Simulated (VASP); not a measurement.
Cl2, 2 atoms in the cell. The cell holds a molecule in a box, 2 atoms: a = 12.000 Å, b = 12.300 Å, c = 12.600 Å, α = 90.00°, β = 90.00°, γ = 90.00°. 

- Program: VASP 6.6.1
- Task: single point
- Functional: LDA
- Potentials or basis: VASP PAW LDA potentials, release 64 (Cl)
- Cutoff: 400 eV
- k mesh: 1 × 1 × 1
- Occupations: fermi-dirac, width 0.01 eV
- Spin: no spin polarisation
- Dipole correction: no
- Further INCAR settings: ALGO = Normal; EDIFF = 1e-06; NBANDS = 14; NELMDL = -8

Potentials or basis: VASP PAW LDA potentials, release 64 (Cl).

Launch:

```sh
$ cat potpaw_LDA.64/Cl/POTCAR > POTCAR
$ mpirun -np 1 vasp_gam > vasp.out
```

Hardware: 1 thread of Intel Xeon 8481C, on a shared host.

**Question.** How long does it take, and how much memory?

**Answer.** Run time: 57 s on 1 thread of Intel Xeon 8481C (shared host), peak memory 0.56 GiB. Counts: scf iterations 23, k points 1.
